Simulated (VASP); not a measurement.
Set up this calculation in VASP 6.6.1, as the native input.

* Task: single point
* Functional: PBE
* Potentials or basis: VASP PAW PBE potentials, release 64 (Al, Li_sv)
* Cutoff: 650 eV
* k mesh: 2 × 3 × 3
* Occupations: fermi-dirac, width 0.1 eV
* Spin: no spin polarisation
* Dipole correction: no
* Further INCAR settings: ALGO = Normal; EDIFF = 1e-06; NBANDS = 30

The structure of Li3Al lies in POSCAR:

```
Li3Al
1.0
    6.9897200000     -0.7640140000     -0.6639420000
    0.4839750000      4.5569620000      0.0007080000
   -0.6618230000      0.5840720000      5.3256290000
Al Li
3 9
Direct
   -0.0103286260      0.7705422997      0.7847898995
    0.7192018551      0.0722215895      0.7257499884
    0.6196840635      0.5838058009      0.6195168574
    0.0688246527      0.2156754906      1.0387212251
    0.2799290051      0.5958883346      0.2010423059
    0.7509107179      0.3396568729      0.1228184853
    0.9827288221      0.3099632790      0.5450230359
    0.3469385451      0.9171645051      0.8170039105
    0.2917597101      0.4256475428      0.7127577169
    0.6508921723      0.8435879228      0.1544015534
    0.3995659873      0.0766184172      0.3820655541
    1.0446825985      0.8166830790      0.3500105701
```

The input as run:

INCAR

```
SYSTEM = Li3Al
  PREC = Accurate
  ENCUT = 650
  EDIFF = 1E-6
  ISMEAR = -1
  SIGMA = 0.1
  LREAL = .False.
  LASPH = .True.
  NELM = 120
  ALGO = Normal
  ISIF = 2
  LWAVE = .False.
  LCHARG = .False.
  GGA = PE
  NBANDS = 30
  GGA_COMPAT = .False.
```

KPOINTS

```
Automatic mesh
0
Gamma
  2 3 3
  0 0 0
```

Potentials or basis: VASP PAW PBE potentials, release 64 (Al, Li_sv).

Run with:

```sh
$ cat potpaw_PBE.64/Al/POTCAR potpaw_PBE.64/Li_sv/POTCAR > POTCAR
$ mpirun -np 1 vasp_std > vasp.out
```

Results of the run:

The pressure is 10.9 GPa and the largest force is 2.208 eV/Å. The band gap on the k mesh is zero (bands 18 and 19 overlap by 0.81 eV).

Caveat: the k points lie up to 0.46 Å⁻¹ apart, too coarse for converged energies and pressures of a metal.

It took 79 s on 1 thread of Intel Xeon 8481C, with other jobs on the host, peak memory 0.34 GiB.
